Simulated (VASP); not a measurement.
# LiH (Pm-3m) in VASP: a series of runs

The runs below take LiH through single point, relaxation of cell and atoms, with PBE.

Everything below comes from runs of VASP 6.6.1. Logs are shortened: lines on timing, memory, paths and dates and some standing lists are left out, and cuts for length are marked.

## (1) The cell of the first run

The structure is cubic, space group Pm-3m (No. 221). Conventional cell: a = 2.507 Å, b = 2.507 Å, c = 2.507 Å, α = 90.00°, β = 90.00°, γ = 90.00°. Within 2.9 Å of Li (site symmetry m-3m) lie 8 H at 2.17 Å and 6 Li at 2.51 Å. H (site symmetry m-3m) has 8 Li at 2.17 Å and 6 H at 2.51 Å within 2.9 Å.

## (2) Single point, PBE

The input, INCAR:

```
SYSTEM = LiH
ALGO = Normal
EDIFF = 1E-6
ENCUT = 520
GGA = PE
ISIF = 2
ISMEAR = 0
LASPH = .True.
LCHARG = .True.
LELF = .True.
LREAL = .False.
LVHAR = .True.
LWAVE = .False.
NBANDS = 9
NELM = 100
PREC = Accurate
SIGMA = 0.02
```

The input, KPOINTS:

```
k-points
0
Gamma
  12 12 12
  0 0 0
```

The input, POSCAR:

```
LiH
1.0
    2.5073220994      0.0000000000      0.0000000000
    0.0000000000      2.5073220994      0.0000000000
    0.0000000000      0.0000000000      2.5073220994
Li H
1 1
Direct
    0.0000000000      0.0000000000      0.0000000000
    0.5000000000      0.5000000000      0.5000000000
```

Potentials or basis: VASP PAW PBE potentials, release 64 (Li_sv, H).

Launch:

```console
$ cat potpaw_PBE.64/Li_sv/POTCAR potpaw_PBE.64/H/POTCAR > POTCAR
$ mpirun -np 1 vasp_std > vasp.out
```

OUTCAR:

```text
SYSTEM = LiH
   EDIFF = 1E-6
   ENCUT = 520
   GGA = PE
   ISIF = 2
   ISMEAR = 0
   LASPH = .True.
   LREAL = .False.
   NELM = 100
   PREC = Accurate

 ion  position               nearest neighbor table
   1  0.000  0.000  0.000-
   2  0.500  0.500  0.500-

  LATTYP: Found a simple cubic cell.
 ALAT       =     2.5073220994

  Lattice vectors:

 A1 = (   2.5073220994,   0.0000000000,   0.0000000000)
 A2 = (   0.0000000000,   2.5073220994,   0.0000000000)
 A3 = (   0.0000000000,   0.0000000000,   2.5073220994)

Analysis of symmetry for initial positions (statically):
=====================================================================
 Subroutine PRICEL returns:
 Original cell was already a primitive cell.

 Routine SETGRP: Setting up the symmetry group for a
 simple cubic supercell.

 Subroutine GETGRP returns: Found 48 space group operations
 (whereof 48 operations were pure point group operations)
 out of a pool of 48 trial point group operations.

The static configuration has the point symmetry O_h .

Analysis of symmetry for dynamics (positions and initial velocities):
=====================================================================
 Subroutine PRICEL returns:
 Original cell was already a primitive cell.

 Routine SETGRP: Setting up the symmetry group for a
 simple cubic supercell.

 Subroutine GETGRP returns: Found 48 space group operations
 (whereof 48 operations were pure point group operations)
 out of a pool of 48 trial point group operations.

The dynamic configuration has the point symmetry O_h .

 Subroutine INISYM returns: Found 48 space group operations
 (whereof 48 operations are pure point group operations),
 and found     1 'primitive' translations

----------------------------------------------------------------------------------------

                                     Primitive cell

  volume of cell :      15.7627

  direct lattice vectors                    reciprocal lattice vectors
     2.507322099  0.000000000  0.000000000     0.398831885  0.000000000  0.000000000
     0.000000000  2.507322099  0.000000000     0.000000000  0.398831885  0.000000000
     0.000000000  0.000000000  2.507322099     0.000000000  0.000000000  0.398831885

  length of vectors
     2.507322099  2.507322099  2.507322099     0.398831885  0.398831885  0.398831885

  position of ions in fractional coordinates (direct lattice)
     0.000000000  0.000000000  0.000000000
     0.500000000  0.500000000  0.500000000

  ion indices of the primitive-cell ions
   primitive index   ion index
                 1           1
                 2           2

----------------------------------------------------------------------------------------

 KPOINTS: k-points

Automatic generation of k-mesh.
 Grid dimensions read from file:
 generate k-points for:   12   12   12

 Generating k-lattice:

  Cartesian coordinates                     Fractional coordinates (reciprocal lattice)
     0.033235990  0.000000000  0.000000000     0.083333333  0.000000000  0.000000000
     0.000000000  0.033235990  0.000000000     0.000000000  0.083333333  0.000000000
     0.000000000  0.000000000  0.033235990     0.000000000  0.000000000  0.083333333

  Length of vectors
     0.033235990  0.033235990  0.033235990

  Shift w.r.t. Gamma in fractional coordinates (k-lattice)
     0.000000000  0.000000000  0.000000000

 Subroutine IBZKPT returns following result:
 ===========================================

 Found     84 irreducible k-points:

 Following reciprocal coordinates:
            Coordinates               Weight
  0.000000  0.000000  0.000000      1.000000
  0.083333  0.000000  0.000000      6.000000
  0.166667  0.000000  0.000000      6.000000
  0.250000  0.000000  0.000000      6.000000
  0.333333  0.000000  0.000000      6.000000
  0.416667  0.000000  0.000000      6.000000
[... 16 lines left out ...]
  0.333333  0.333333  0.000000     12.000000
  0.416667  0.333333  0.000000     24.000000
 [... further k-points ...]
   k-points           NKPTS =     84   k-points in BZ     NKDIM =     84   number of bands    NBANDS=      9
   number of dos      NEDOS =    301   number of ions     NIONS =      2
   total plane-waves  NPLWV =   8000
   dimension x,y,z NGX =    20 NGY =   20 NGZ =   20
   dimension x,y,z NGXF=    40 NGYF=   40 NGZF=   40
   ions per type =               1   1
   NGX,Y,Z   is equivalent  to a cutoff of  13.26, 13.26, 13.26 a.u.
   NGXF,Y,Z  is equivalent  to a cutoff of  26.52, 26.52, 26.52 a.u.
 SYSTEM =  LiH
   PREC   = accura    normal or accurate (medium, high low for compatibility)
   ISTART =      0    job   : 0-new  1-cont  2-samecut
   ICHARG =      2    charge: 1-file 2-atom 10-const
   ISPIN  =      1    spin polarized calculation?
   LNONCOLLINEAR =      F non collinear calculations
   LSORBIT =      F    spin-orbit coupling
   LASPH  =      T    aspherical Exc in radial PAW
   ENCUT  =  520.0 eV  38.22 Ry    6.18 a.u.   4.66  4.66  4.66*2*pi/ulx,y,z
   NELM   =    100;   NELMIN=  2; NELMDL= -5     # of ELM steps
   EDIFF  = 0.1E-05   stopping-criterion for ELM
   LREAL  =      F    real-space projection
   EDIFFG = 0.1E-04   stopping-criterion for IOM
   NSW    =      0    number of steps for IOM
   IBRION =     -1    ionic relax: 0-MD 1-quasi-New 2-CG
   NFREE  =      0    steps in history (QN), initial steepest desc. (CG)
   ISIF   =      2    stress and relaxation
   ISYM   =      2    0-nonsym 1-usesym 2-fastsym
   POTIM  = 0.5000    time-step for ionic-motion
   TEBEG  =    0.0;   TEEND  =   0.0 temperature during run
   PSTRESS=    0.0 pullay stress
   NELECT =       4.0000    total number of electrons
   NUPDOWN=      -1.0000    fix difference up-down
   EMIN   =  10.00;   EMAX   =-10.00  energy-range for DOS
   EFERMI =   0.00;   METHOD = LEGACY
   ISMEAR =     0;   SIGMA  =   0.02  broadening in eV -4-tet -1-fermi 0-gaus
   EFERMI_NEDOS =   21; number of points for ismear=-14 and -15
   IALGO  =     38    algorithm
   IMIX   =      4    mixing-type and parameters
     AMIX     =   0.40;   BMIX     =  1.00
     AMIX_MAG =   1.60;   BMIX_MAG =  1.00
  volume/ion in A,a.u.               =       7.88        53.19
  Fermi-wavevector in a.u.,A,eV,Ry     =   1.036457  1.958620 14.615970  1.074243
  Thomas-Fermi vector in A             =   2.170849
   LORBIT       =      0    0 simple, 1 ext, 2 COOP (PROOUT), +10 PAW based schemes
   GGA     = PE    functional components
   LHFCALC =     F    Hartree Fock is set to
   AEXX    =    0.0000 exact exchange contribution
   IVDW    =     0    specifies the selected vdW correction
   LEPSILON=     F    determine dielectric tensor
   LRPA    =     F    only Hartree local field effects (RPA)
 non-spin polarized calculation
 Gauss-broadening in eV      SIGMA  =   0.02
  energy-cutoff  :      520.00
  volume of cell :       15.76
 maximum number of plane-waves:       449
 NGX is ok and might be reduce to    20
   NGX =  9   NGY =  9   NGZ =  9

 number of electron       4.0000012 magnetization

 Free energy of the ion-electron system (eV)
  ---------------------------------------------------
  ext. energy  EPLUGINS =         0.00000000
  ---------------------------------------------------
  free energy    TOTEN  =        -5.65997327 eV

  energy without entropy =       -5.65997327  energy(sigma->0) =       -5.65997327

 E-fermi :   3.7240     XC(G=0):  -8.6377

 val. band max:        3.4986227368   @ k =   0.5000   0.5000   0.5000
 cond. band min:       4.2332179908   @ k =   0.5000   0.0000   0.0000
 fundamental gap:      0.7345952540
 Fermi energy:         3.7240232737

 k-point     1 :       0.0000    0.0000    0.0000
  band No.  band energies     occupation
      1     -44.6073      2.00000
      2      -5.2905      2.00000
      3      15.4280      0.00000
      4      15.4280      0.00000
      5      15.4280      0.00000
      6      15.9908      0.00000
      7      18.5652      0.00000
      8      18.5652      0.00000
      9      35.0734      0.00000

 k-point     2 :       0.0833    0.0000    0.0000
  band No.  band energies     occupation
      1     -44.6039      2.00000
      2      -5.1854      2.00000
      3      13.2523      0.00000
      4      15.5838      0.00000
      5      15.5838      0.00000
      6      16.1414      0.00000
      7      18.7303      0.00000
      8      20.8187      0.00000
      9      33.9846      0.00000

 k-point     3 :       0.1667    0.0000    0.0000
  band No.  band energies     occupation
      1     -44.5943      2.00000
      2      -4.8780      2.00000
      3      10.5271      0.00000
      4      15.9103      0.00000
      5      16.0483      0.00000
      6      16.0483      0.00000
      7      19.2252      0.00000
      8      24.4718      0.00000
      9      31.5364      0.00000

 k-point     4 :       0.2500    0.0000    0.0000
  band No.  band energies     occupation
      1     -44.5811      2.00000
      2      -4.3982      2.00000
      3       8.1022      0.00000
      4      15.5653      0.00000
      5      16.8102      0.00000
      6      16.8102      0.00000
      7      20.0483      0.00000
      8      28.2869      0.00000
      9      28.8416      0.00000
[... 205 lines left out ...]
 k-point    22 :       0.5000    0.2500    0.0000
  band No.  band energies     occupation
      1     -44.5315      2.00000
      2      -1.7318      2.00000
      3       4.6078      0.00000
      4      10.0302      0.00000
      5      14.9253      0.00000
      6      20.9005      0.00000
      7      21.7899      0.00000
      8      24.7398      0.00000
      9      29.2351      0.00000

 k-point    23 :       0.3333    0.3333    0.0000
  band No.  band energies     occupation
      1     -44.5318      2.00000
      2      -1.9065      2.00000
      3       6.3599      0.00000
      4       8.0620      0.00000
      5      14.5854      0.00000
      6      20.1246      0.00000
      7      22.4983      0.00000
      8      27.5270      0.00000
      9      29.1054      0.00000

 k-point    24 :       0.4167    0.3333    0.0000
  band No.  band energies     occupation
      1     -44.5229      2.00000
      2      -1.1371      2.00000
      3       5.3714      0.00000
      4       7.7466      0.00000
      5      13.9049      0.00000
      6      21.1614      0.00000
      7      22.5503      0.00000
      8      26.5766      0.00000
      9      28.7598      0.00000

 [... further k-points ...]
[... 5 lines left out ...]
  --------------------------------------------------------------------------------------
  -------------------------------------------------------------------------------------
  Total       -0.0181391     -0.0181391     -0.0181391     -0.0000000     -0.0000000      0.0000000
  in kB       -1.8437237     -1.8437237     -1.8437237     -0.0000000     -0.0000000      0.0000000
  external PRESSURE =      -1.8437237 kB  Pullay stress =       0.0000000 kB

 VOLUME and BASIS-vectors are now :
 -----------------------------------------------------------------------------
  energy-cutoff  :      520.00
  volume of cell :       15.76
      direct lattice vectors                 reciprocal lattice vectors
     2.507322099  0.000000000  0.000000000     0.398831885  0.000000000  0.000000000
     0.000000000  2.507322099  0.000000000     0.000000000  0.398831885  0.000000000
     0.000000000  0.000000000  2.507322099     0.000000000  0.000000000  0.398831885

 POSITION                                       TOTAL-FORCE (eV/Angst)
 -----------------------------------------------------------------------------------
      0.00000      0.00000      0.00000         0.000000      0.000000      0.000000
      1.25366      1.25366      1.25366         0.000000      0.000000      0.000000
 -----------------------------------------------------------------------------------
    total drift:                                0.000000      0.000000      0.000000

  FREE ENERGIE OF THE ION-ELECTRON SYSTEM (eV)
  ---------------------------------------------------
  free  energy   TOTEN  =        -5.6599732692 eV

  energy  without entropy=       -5.6599732692  energy(sigma->0) =       -5.65997327
```

It used 6.3 s of CPU time on 1 thread of Intel Xeon 6975P-C, on a shared host.

What came out:

- Free energy: -5.6600 eV
- Band gap on the k mesh: 0.73 eV, indirect (least direct gap 4.21 eV)

Caveat: the cutoff is under 1.25 times the usual one of these potentials, so pressure, stress and relaxed cells hold a basis-set (Pulay) error.

## (3) Relaxation of cell and atoms, PBE

The input, INCAR:

```
PREC = Accurate ; ENCUT = 600
EDIFF = 1E-6 ; ISMEAR = 0
SIGMA = 0.02 ; LREAL = False
LASPH = True ; NELM = 80
ALGO = Normal ; ISIF = 3
LWAVE = False ; LCHARG = False
GGA = PE ; IBRION = 2
NSW = 80 ; EDIFFG = -0.01
```

The input, KPOINTS:

```
Automatic mesh
0
Gamma
  12 12 12
```

POSCAR is that of step 2.

Potentials or basis: VASP PAW PBE potentials, release 64 (Li_sv, H).

Launch:

```console
$ cat potpaw_PBE.64/Li_sv/POTCAR potpaw_PBE.64/H/POTCAR > POTCAR
$ mpirun -np 1 vasp_std > vasp.out
```

It took 7.4 s on 1 thread of Intel Xeon 6975P-C, shared host; peak memory 0.12 GiB.

Results (log left out):

| Quantity | Value |
| --- | --- |
| Free energy | -5.6599 eV |
| Pressure after relaxing | -0.2 GPa |
| Band gap on the k mesh | 0.73 eV, indirect (least direct gap 4.21 eV) |

Final structure:
```yaml
crystal:
  lattice:
    - [2.50732, 0.00000, 0.00000]
    - [0.00000, 2.50732, 0.00000]
    - [0.00000, 0.00000, 2.50732]
  atoms:
    - { symbol: Li, position: [0.00000, 0.00000, 0.00000] }
    - { symbol: H, position: [0.50000, 0.50000, 0.50000] }
```

Levels at points of the mesh, in eV from the valence-band top:
| k point | band 1 | band 2 | band 3 | band 4 | band 5 | band 6 |
| --- | --- | --- | --- | --- | --- | --- |
| (0.00, 0.00, 0.00) | -48.10 | -8.79 | 11.93 | 11.93 | 11.93 | 12.48 |
| (0.50, 0.00, 0.00) | -48.05 | -6.55 | 0.73 | 11.38 | 16.20 | 16.20 |
| (0.50, 0.50, 0.00) | -48.00 | -2.66 | 1.55 | 1.55 | 9.07 | 19.39 |
| (0.50, 0.50, 0.50) | -47.96 | 0.00 | 6.41 | 6.41 | 6.41 | 8.75 |

Caveat: the cutoff is under 1.25 times the usual one of these potentials, so pressure, stress and relaxed cells hold a basis-set (Pulay) error; the relaxation stopped at its first step, so nothing moved.

## (4) Single point, PBE

This run uses another cell than the first one, of 9.92 Å³/atom, 1.258 times its volume.

The input, INCAR:

```
PREC = Accurate
ENCUT = 750
EDIFF = 1E-6
ISMEAR = 0
SIGMA = 0.1
LREAL = False
LASPH = True
NELM = 120
ALGO = Normal
ISIF = 2
LWAVE = False
LCHARG = True
GGA = PE
LELF = True
LVHAR = True
NBANDS = 9
GGA_COMPAT = False
```

The input, KPOINTS:

```
Automatic mesh
0
Gamma
  6 6 6
```

The input, POSCAR:

```
LiH
1.0
    2.7070338705      0.0000000000      0.0000000000
    0.0000000000      2.7070338705      0.0000000000
    0.0000000000      0.0000000000      2.7070338705
Li H
1 1
Direct
    0.0000000000      0.0000000000      0.0000000000
    0.5000000000      0.5000000000      0.5000000000
```

Potentials or basis: VASP PAW PBE potentials, release 64 (Li_sv, H).

Launch:

```console
$ cat potpaw_PBE.64/Li_sv/POTCAR potpaw_PBE.64/H/POTCAR > POTCAR
$ mpirun -np 1 vasp_std > vasp.out
```

OUTCAR:

```text
PREC = Accurate
   ENCUT = 750
   EDIFF = 1E-6
   ISMEAR = 0
   LREAL = False
   LASPH = True
   NELM = 120
   ISIF = 2
   GGA = PE

 ion  position               nearest neighbor table
   1  0.000  0.000  0.000-
   2  0.500  0.500  0.500-

  LATTYP: Found a simple cubic cell.
 ALAT       =     2.7070338705

  Lattice vectors:

 A1 = (   2.7070338705,   0.0000000000,   0.0000000000)
 A2 = (   0.0000000000,   2.7070338705,   0.0000000000)
[... 416 lines left out ...]
      9      19.4572      0.00000

------------------------ aborting loop because EDIFF is reached ----------------------------------------

  FORCE on cell =-STRESS in cart. coord.  units (eV):
  Direction    XX          YY          ZZ          XY          YZ          ZX
  --------------------------------------------------------------------------------------
  -------------------------------------------------------------------------------------
  Total       -0.6916092     -0.6916092     -0.6916092     -0.0000000     -0.0000000      0.0000000
  in kB      -55.8586285    -55.8586285    -55.8586285     -0.0000000     -0.0000000      0.0000000
  external PRESSURE =     -55.8586285 kB  Pullay stress =       0.0000000 kB

 VOLUME and BASIS-vectors are now :
 -----------------------------------------------------------------------------
  energy-cutoff  :      750.00
  volume of cell :       19.84
      direct lattice vectors                 reciprocal lattice vectors
     2.707033871  0.000000000  0.000000000     0.369408012  0.000000000  0.000000000
     0.000000000  2.707033871  0.000000000     0.000000000  0.369408012  0.000000000
     0.000000000  0.000000000  2.707033871     0.000000000  0.000000000  0.369408012

 POSITION                                       TOTAL-FORCE (eV/Angst)
 -----------------------------------------------------------------------------------
      0.00000      0.00000      0.00000         0.000000      0.000000      0.000000
      1.35352      1.35352      1.35352         0.000000      0.000000      0.000000
 -----------------------------------------------------------------------------------
    total drift:                                0.000000      0.000000     -0.000000

  FREE ENERGIE OF THE ION-ELECTRON SYSTEM (eV)
  ---------------------------------------------------
  free  energy   TOTEN  =        -5.5681628762 eV

  energy  without entropy=       -5.5681628761  energy(sigma->0) =       -5.56816288
```

stdout:

```text
POSCAR found type information on POSCAR LiH
 POSCAR found :  2 types and       2 ions
 scaLAPACK will be used
 LDA part: xc-table for (Slater+PW92), standard interpolation
 POSCAR, INCAR and KPOINTS ok, starting setup
 FFT: planning ... GRIDC
 FFT: planning ... GRID_SOFT
 FFT: planning ... GRID
 WAVECAR not read
 entering main loop
```

It took 4.2 s on 1 thread of Intel Xeon 8259CL, shared host; peak memory 0.13 GiB.

What came out:

```yaml
Free_energy: -5.5682 eV
Pressure: -5.6 GPa
Band_gap_on_the_k_mesh: 0.79 eV, indirect (least direct gap 4.02 eV)
```

Levels at points of the mesh, in eV from the valence-band top:
| k point | band 1 | band 2 | band 3 | band 4 | band 5 | band 6 |
| --- | --- | --- | --- | --- | --- | --- |
| (0.00, 0.00, 0.00) | -47.81 | -7.36 | 10.17 | 10.73 | 10.73 | 10.73 |
| (0.50, 0.00, 0.00) | -47.78 | -5.25 | 0.79 | 9.79 | 14.27 | 14.27 |
| (0.50, 0.50, 0.00) | -47.76 | -2.10 | 1.93 | 1.93 | 7.70 | 16.89 |
| (0.50, 0.50, 0.50) | -47.74 | 0.00 | 6.00 | 6.00 | 6.00 | 8.22 |

A k mesh can miss the band edges. PBE gaps usually lie below the measured ones, often by a third to a half.

## (5) Summary

```tsv
task	cell	k mesh	cutoff (eV)	smearing	gap on the mesh (eV)	pressure (GPa)
single point	a = 2.507 Å, 2 atoms	12 × 12 × 12	520	gaussian 0.02 eV	0.73	-
relaxation of cell and atoms	relaxed from a = 2.507 Å, 2 atoms	12 × 12 × 12	600	gaussian 0.02 eV	0.73	-0.2
single point	a = 2.707 Å, 2 atoms	6 × 6 × 6	750	gaussian 0.1 eV	0.79	-5.6
```

Alike in all rows: level PBE; potentials or basis VASP PAW PBE potentials, release 64 (Li_sv, H); no spin polarisation.

Caveats: the cutoff is under 1.25 times the usual one of these potentials, so pressure, stress and relaxed cells hold a basis-set (Pulay) error (some runs); the relaxation stopped at its first step, so nothing moved (some runs).

Absolute energies hang on the potentials; compare differences alone.
